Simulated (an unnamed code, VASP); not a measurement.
**Zr2Pb3C3: VASP beside the unnamed code**

```
CELL_PARAMETERS angstrom
3.27946 -3.46713 0.00000
3.27946 3.46713 0.00000
0.00000 0.00000 7.57121
ATOMIC_POSITIONS crystal
Zr 0.00000 0.00000 0.65435
Zr 0.00000 0.00000 0.34565
Pb 0.50000 0.50000 0.00000
Pb 0.18179 0.81821 0.00000
Pb 0.81821 0.18179 0.00000
C 0.78265 0.78265 0.50000
C 0.21735 0.21735 0.50000
C 0.50000 0.50000 0.50000
```

Alike in both runs: task relaxation of cell and atoms; functional PBE; k mesh 4 × 4 × 2; occupations gaussian, width 0.2 eV; no spin polarisation.

|  | VASP | unnamed code |
| --- | --- | --- |
| version | VASP 6.6.1 | unnamed code |
| potentials or method | VASP PAW PBE potentials, release 64 (Zr_sv, Pb_d, C) | scalar-relativistic, plane waves, PAW |
| plane-wave cutoff (eV) | 600 | 420 |
| valence electrons in the cell | 78 | 78 |

The unnamed code gave:

- gap on the k mesh at the Fermi level, each at its own relaxed structure (eV): none
- relaxed volume (Å³/atom): 29.33
- relaxed length of the cell vector where the two differ most in proportion (Å): 5.975

Question: Which values does VASP return?

Answer: gap on the k mesh at the Fermi level, each at its own relaxed structure (eV): none; relaxed volume (Å³/atom): 28.69; relaxed length of the cell vector where the two differ most in proportion (Å): 5.802.

A gap of «none» marks a metal or a gap that the smearing closes.

The k mesh is coarse, so the values compare programs but aren't converged. Spin-orbit coupling is off throughout. Noted on VASP's run: the volume moved by over 15 %.

Run times:

- unnamed code: 148 s of wall time on 1 thread of an Intel Xeon Platinum 8488C (Sapphire Rapids), started by `dft run input.yaml --threads 1 --pin off --max-ram 2560MiB --backend cpu --events-out ev --progress --plain --runs-dir out`.

Each time is that of a single run on a host shared with other jobs, which can slow it. The unnamed code's time covers its whole relaxation, of 16 steps. The unnamed code was a development build.
